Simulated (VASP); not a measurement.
# BP (I-4m2) in VASP: further runs

Runs on BP. Level: PBEsol. Tasks: single point, relaxation of the atoms.

All numbers are computed with VASP 6.6.1; they aren't measurements. Logs are shortened: lines on timing, memory, paths and dates and some standing lists are left out, and cuts for length are marked.

## (1) The cell of the first run

It takes space group I-4m2 (No. 119, tetragonal). The conventional cell has a = 3.196 Å, b = 3.196 Å, c = 5.017 Å, α = 90.00°, β = 90.00°, γ = 90.00°. B (site symmetry -4m2) has 4 P at 2.03 Å within 2.7 Å. Within 2.7 Å of P (site symmetry -4m2) lie 4 B at 2.03 Å.

## (2) Single point, PBEsol (engineering shear strain xz +0.0000, normal strain along z +0.1100)

Contents of INCAR:

```
  PREC = Accurate
  ENCUT = 500
  EDIFF = 1E-6
  ISMEAR = 0
  SIGMA = 0.05
  LREAL = F
  LASPH = T
  NELM = 120
  ALGO = Normal
  ISIF = 2
  LWAVE = F
  LCHARG = T
  GGA = PS
  LELF = T
  LVHAR = T
  NBANDS = 11
  GGA_COMPAT = F
```

Contents of KPOINTS:

```
Automatic mesh
0
Gamma
  10 10 10
```

Contents of POSCAR:

```
BP
1.0
    0.0000000000      2.5085752613      2.2599777129
    2.2599777129      0.0000000000      2.2599777129
    2.2599777129      2.5085752613      0.0000000000
B P
1 1
Direct
    0.0000000000      0.0000000000      0.0000000000
    0.7500000000      0.7500000000      0.7500000000
```

Potentials or basis: VASP PAW PBE potentials, release 64 (B, P).

The run is started by

```sh
$ cat potpaw_PBE.64/B/POTCAR potpaw_PBE.64/P/POTCAR > POTCAR
$ mpirun -np 1 vasp_std > vasp.out
```

OUTCAR:

```text
PREC = Accurate
   ENCUT = 500
   EDIFF = 1E-6
   ISMEAR = 0
   LREAL = F
   LASPH = T
   NELM = 120
   ISIF = 2
   GGA = PS

 ion  position               nearest neighbor table
   1  0.000  0.000  0.000-   2 2.03   2 2.03   2 2.03   2 2.03
   2  0.750  0.750  0.750-   1 2.03   1 2.03   1 2.03   1 2.03

  LATTYP: Found a body centered tetragonal cell.
 ALAT       =     3.1960911322
 C/A-ratio  =     1.5697770542

  Lattice vectors:

 A1 = (   0.0000000000,  -2.5085752613,   2.2599777129)
 A2 = (   0.0000000000,  -2.5085752613,  -2.2599777129)
 A3 = (   2.2599777129,   2.5085752613,   0.0000000000)

Analysis of symmetry for initial positions (statically):
=====================================================================
 Subroutine PRICEL returns:
 Original cell was already a primitive cell.

 Routine SETGRP: Setting up the symmetry group for a
 body centered tetragonal supercell.

 Subroutine GETGRP returns: Found  8 space group operations
 (whereof  8 operations were pure point group operations)
 out of a pool of 16 trial point group operations.

The static configuration has the point symmetry D_2d.

Analysis of symmetry for dynamics (positions and initial velocities):
=====================================================================
 Subroutine PRICEL returns:
 Original cell was already a primitive cell.

 Routine SETGRP: Setting up the symmetry group for a
 body centered tetragonal supercell.

 Subroutine GETGRP returns: Found  8 space group operations
 (whereof  8 operations were pure point group operations)
 out of a pool of 16 trial point group operations.

The dynamic configuration has the point symmetry D_2d.

 Subroutine INISYM returns: Found  8 space group operations
 (whereof  8 operations are pure point group operations),
 and found     1 'primitive' translations

----------------------------------------------------------------------------------------

                                     Primitive cell

  volume of cell :      25.6251

  direct lattice vectors                    reciprocal lattice vectors
     0.000000000  2.508575261  2.259977713    -0.221241120  0.199316324  0.221241120
     2.259977713  0.000000000  2.259977713     0.221241120 -0.199316324  0.221241120
     2.259977713  2.508575261  0.000000000     0.221241120  0.199316324 -0.221241120

  length of vectors
     3.376455109  3.196091132  3.376455109     0.370974748  0.370974748  0.370974748

  position of ions in fractional coordinates (direct lattice)
     0.000000000  0.000000000  0.000000000
     0.750000000  0.750000000  0.750000000

  ion indices of the primitive-cell ions
   primitive index   ion index
                 1           1
                 2           2

----------------------------------------------------------------------------------------

 KPOINTS: Automatic mesh

Automatic generation of k-mesh.
 Grid dimensions read from file:
 generate k-points for:   10   10   10

 Generating k-lattice:

  Cartesian coordinates                     Fractional coordinates (reciprocal lattice)
    -0.022124112  0.019931632  0.022124112     0.100000000  0.000000000  0.000000000
     0.022124112 -0.019931632  0.022124112     0.000000000  0.100000000  0.000000000
     0.022124112  0.019931632 -0.022124112     0.000000000  0.000000000  0.100000000

  Length of vectors
     0.037097475  0.037097475  0.037097475

  Shift w.r.t. Gamma in fractional coordinates (k-lattice)
     0.000000000  0.000000000  0.000000000

 Subroutine IBZKPT returns following result:
 ===========================================

 Found    102 irreducible k-points:

 Following reciprocal coordinates:
            Coordinates               Weight
  0.000000  0.000000  0.000000      1.000000
  0.100000  0.000000  0.000000      8.000000
  0.200000  0.000000  0.000000      8.000000
  0.300000  0.000000 -0.000000      8.000000
  0.400000  0.000000  0.000000      8.000000
  0.500000  0.000000  0.000000      4.000000
[... 16 lines left out ...]
  0.300000  0.300000  0.000000      4.000000
  0.400000  0.300000 -0.000000     16.000000
 [... further k-points ...]
   k-points           NKPTS =    102   k-points in BZ     NKDIM =    102   number of bands    NBANDS=     11
   number of dos      NEDOS =    301   number of ions     NIONS =      2
   total plane-waves  NPLWV =  18816
   dimension x,y,z NGX =    28 NGY =   24 NGZ =   28
   dimension x,y,z NGXF=    56 NGYF=   48 NGZF=   56
   ions per type =               1   1
   NGX,Y,Z   is equivalent  to a cutoff of  13.79, 12.48, 13.79 a.u.
   NGXF,Y,Z  is equivalent  to a cutoff of  27.57, 24.97, 27.57 a.u.
 SYSTEM =  unknown system
   PREC   = accura    normal or accurate (medium, high low for compatibility)
   ISTART =      0    job   : 0-new  1-cont  2-samecut
   ICHARG =      2    charge: 1-file 2-atom 10-const
   ISPIN  =      1    spin polarized calculation?
   LNONCOLLINEAR =      F non collinear calculations
   LSORBIT =      F    spin-orbit coupling
   LASPH  =      T    aspherical Exc in radial PAW
   ENCUT  =  500.0 eV  36.75 Ry    6.06 a.u.   6.16  5.83  6.16*2*pi/ulx,y,z
   NELM   =    120;   NELMIN=  2; NELMDL= -5     # of ELM steps
   EDIFF  = 0.1E-05   stopping-criterion for ELM
   LREAL  =      F    real-space projection
   EDIFFG = 0.1E-04   stopping-criterion for IOM
   NSW    =      0    number of steps for IOM
   IBRION =     -1    ionic relax: 0-MD 1-quasi-New 2-CG
   NFREE  =      0    steps in history (QN), initial steepest desc. (CG)
   ISIF   =      2    stress and relaxation
   ISYM   =      2    0-nonsym 1-usesym 2-fastsym
   POTIM  = 0.5000    time-step for ionic-motion
   TEBEG  =    0.0;   TEEND  =   0.0 temperature during run
   PSTRESS=    0.0 pullay stress
   NELECT =       8.0000    total number of electrons
   NUPDOWN=      -1.0000    fix difference up-down
   EMIN   =  10.00;   EMAX   =-10.00  energy-range for DOS
   EFERMI =   0.00;   METHOD = LEGACY
   ISMEAR =     0;   SIGMA  =   0.05  broadening in eV -4-tet -1-fermi 0-gaus
   EFERMI_NEDOS =   21; number of points for ismear=-14 and -15
   IALGO  =     38    algorithm
   IMIX   =      4    mixing-type and parameters
     AMIX     =   0.40;   BMIX     =  1.00
     AMIX_MAG =   1.60;   BMIX_MAG =  1.00
  volume/ion in A,a.u.               =      12.81        86.46
  Fermi-wavevector in a.u.,A,eV,Ry     =   1.110580  2.098691 16.781249  1.233387
  Thomas-Fermi vector in A             =   2.247133
   LORBIT       =      0    0 simple, 1 ext, 2 COOP (PROOUT), +10 PAW based schemes
   GGA     = PS    functional components
   LHFCALC =     F    Hartree Fock is set to
   AEXX    =    0.0000 exact exchange contribution
   IVDW    =     0    specifies the selected vdW correction
   LEPSILON=     F    determine dielectric tensor
   LRPA    =     F    only Hartree local field effects (RPA)
 non-spin polarized calculation
 Gauss-broadening in eV      SIGMA  =   0.05
  energy-cutoff  :      500.00
  volume of cell :       25.63
 maximum number of plane-waves:       668
 NGX is ok and might be reduce to    28

 number of electron       8.0000000 magnetization

 Free energy of the ion-electron system (eV)
  ---------------------------------------------------
  ext. energy  EPLUGINS =         0.00000000
  ---------------------------------------------------
  free energy    TOTEN  =       -13.39854704 eV

  energy without entropy =      -13.39854704  energy(sigma->0) =      -13.39854704

 E-fermi :   7.0023     XC(G=0): -10.6711

 val. band max:        6.7321309477   @ k =   0.0000   0.0000   0.0000
 cond. band min:       7.2230636226   @ k =   0.4000   0.4000   0.0000
 fundamental gap:      0.4909326749
 Fermi energy:         7.0022596710

 k-point     1 :       0.0000    0.0000    0.0000
  band No.  band energies     occupation
      1      -8.3357      2.00000
      2       5.6408      2.00000
      3       6.7321      2.00000
      4       6.7321      2.00000
      5       9.4705      0.00000
      6       9.4705      0.00000
      7      10.0265      0.00000
      8      12.1266      0.00000
      9      16.7298      0.00000
     10      17.1265      0.00000
     11      19.4071      0.00000

 k-point     2 :       0.1000    0.0000    0.0000
  band No.  band energies     occupation
      1      -8.1674      2.00000
      2       4.9192      2.00000
      3       5.9039      2.00000
      4       6.4905      2.00000
      5       9.6208      0.00000
      6       9.8644      0.00000
      7      10.4957      0.00000
      8      12.7531      0.00000
      9      16.3715      0.00000
     10      17.6006      0.00000
     11      18.6759      0.00000

 k-point     3 :       0.2000    0.0000    0.0000
  band No.  band energies     occupation
      1      -7.6702      2.00000
      2       2.8805      2.00000
      3       5.1309      2.00000
      4       6.0496      2.00000
      5       9.5093      0.00000
      6      10.6484      0.00000
      7      11.0705      0.00000
      8      14.1508      0.00000
      9      16.3186      0.00000
     10      17.6912      0.00000
     11      18.5893      0.00000
[... 267 lines left out ...]
 k-point    23 :       0.3000    0.3000    0.0000
  band No.  band energies     occupation
      1      -6.2407      2.00000
      2       1.9949      2.00000
      3       2.9924      2.00000
      4       3.2963      2.00000
      5       7.5023      0.00000
      6      10.0527      0.00000
      7      13.3853      0.00000
      8      15.8016      0.00000
      9      17.7061      0.00000
     10      20.4337      0.00000
     11      21.9022      0.00000

 k-point    24 :       0.4000    0.3000   -0.0000
  band No.  band energies     occupation
      1      -5.4467      2.00000
      2       0.6345      2.00000
      3       2.4838      2.00000
      4       2.8998      2.00000
      5       7.7632      0.00000
      6       9.6180      0.00000
      7      13.8525      0.00000
      8      16.4010      0.00000
      9      18.6678      0.00000
     10      21.3046      0.00000
     11      22.1344      0.00000

 [... further k-points ...]

------------------------ aborting loop because EDIFF is reached ----------------------------------------

  FORCE on cell =-STRESS in cart. coord.  units (eV):
  Direction    XX          YY          ZZ          XY          YZ          ZX
  --------------------------------------------------------------------------------------
  -------------------------------------------------------------------------------------
  Total       -0.7738989     -5.3370071     -0.7738989      0.0000000      0.0000000      0.0000000
  in kB      -48.3870760   -333.6897936    -48.3870760      0.0000000      0.0000000      0.0000000
  external PRESSURE =    -143.4879819 kB  Pullay stress =       0.0000000 kB

 VOLUME and BASIS-vectors are now :
 -----------------------------------------------------------------------------
  energy-cutoff  :      500.00
  volume of cell :       25.63
      direct lattice vectors                 reciprocal lattice vectors
     0.000000000  2.508575261  2.259977713    -0.221241120  0.199316324  0.221241120
     2.259977713  0.000000000  2.259977713     0.221241120 -0.199316324  0.221241120
     2.259977713  2.508575261  0.000000000     0.221241120  0.199316324 -0.221241120

 POSITION                                       TOTAL-FORCE (eV/Angst)
 -----------------------------------------------------------------------------------
      0.00000      0.00000      0.00000        -0.000000     -0.000000      0.000000
      3.38997      3.76286      3.38997         0.000000      0.000000     -0.000000
 -----------------------------------------------------------------------------------
    total drift:                               -0.000000      0.000000     -0.000000

  FREE ENERGIE OF THE ION-ELECTRON SYSTEM (eV)
  ---------------------------------------------------
  free  energy   TOTEN  =       -13.3985470357 eV

  energy  without entropy=      -13.3985470357  energy(sigma->0) =      -13.39854704
```

It took 45 s on 1 thread of Intel Xeon 8259CL, shared host; peak memory 0.16 GiB.

What came out:

* Free energy: -13.3985 eV
* Pressure: -14.3 GPa
* Band gap on the k mesh: 0.49 eV (least direct gap 2.74 eV)

Caveat: the cell differs from its parent crystal (engineering shear strain xz +0.0000, normal strain along z +0.1100); the stress differs along the axes, from -33 to -5 GPa; semilocal functionals underestimate gaps, and a narrow one can read as zero; the PAW data sets were made with another functional, which shifts forces and pressure a little.

(Continued in part 2 of 2.)

The gap in the log of VASP goes by the Fermi energy; the results here count the filled bands.